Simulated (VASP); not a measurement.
Set up this calculation in VASP 6.6.1, as the native input.

* Task: single point
* Functional: r2SCAN
* Dispersion: rVV10
* Potentials or basis: VASP PAW PBE potentials, release 64 (Ti_sv, Te)
* Cutoff: 550 eV
* k mesh: 7 × 7 × 7
* Occupations: fermi-dirac, width 0.05 eV
* Spin: no spin polarisation
* Dipole correction: no
* Further INCAR settings: ALGO = Normal; EDIFF = 1e-06; NBANDS = 16

TiTe:

```
CELL_PARAMETERS angstrom
0.00000 3.10029 3.10029
3.10029 0.00000 3.10029
3.10029 3.10029 0.00000
ATOMIC_POSITIONS crystal
Ti 0.00000 0.00000 0.00000
Te 0.25000 0.25000 0.25000
```

The input as run:

POSCAR

```
TiTe
1.0
    0.0000000000      3.1002931308      3.1002931308
    3.1002931308      0.0000000000      3.1002931308
    3.1002931308      3.1002931308      0.0000000000
Ti Te
1 1
Direct
    0.0000000000      0.0000000000      0.0000000000
    0.2500000000      0.2500000000      0.2500000000
```

INCAR.step1

```
SYSTEM = TiTe
PREC = Accurate ; ENCUT = 550
ISMEAR = -1 ; SIGMA = 0.05
LREAL = .False. ; LASPH = .True.
NELM = 120 ; NBANDS = 16
GGA = PE ; ALGO = Normal
EDIFF = 1E-5 ; LWAVE = .True.
LCHARG = .False. ; GGA_COMPAT = .False.
```

INCAR.step2

```
SYSTEM = TiTe
PREC = Accurate ; ENCUT = 550
EDIFF = 1E-6 ; ISMEAR = -1
SIGMA = 0.05 ; LREAL = .False.
LASPH = .True. ; NELM = 120
ALGO = Normal ; ISIF = 2
LWAVE = .False. ; LCHARG = .False.
METAGGA = R2SCAN ; LMIXTAU = .True.
LUSE_VDW = .True. ; IVDW_NL = 2
BPARAM = 11.95 ; CPARAM = 0.0093
NBANDS = 16 ; ISTART = 1
GGA_COMPAT = .False.
```

KPOINTS

```
regular mesh
0
Gamma
  7 7 7
  0 0 0
```

Potentials or basis: VASP PAW PBE potentials, release 64 (Ti_sv, Te).

The run is started by

```sh
$ cat potpaw_PBE.64/Ti_sv/POTCAR potpaw_PBE.64/Te/POTCAR > POTCAR
$ cp INCAR.step1 INCAR
$ mpirun -np 1 vasp_std > vasp.out
$ cp INCAR.step2 INCAR
$ mpirun -np 1 vasp_std > vasp.out
```

Results of the run:

- Pressure: 0.2 GPa
- Band gap on the k mesh: zero (bands 9 and 10 overlap by 0.26 eV)

Caveat: the PAW data sets were made with another functional, which shifts forces and pressure a little; spin-orbit coupling is left out, which moves the levels of the heavy elements.

Wall time 4.4 min on 1 thread of Intel(R) Xeon(R) Processor (Emerald Rapids) (shared host), peak memory 0.4 GiB.
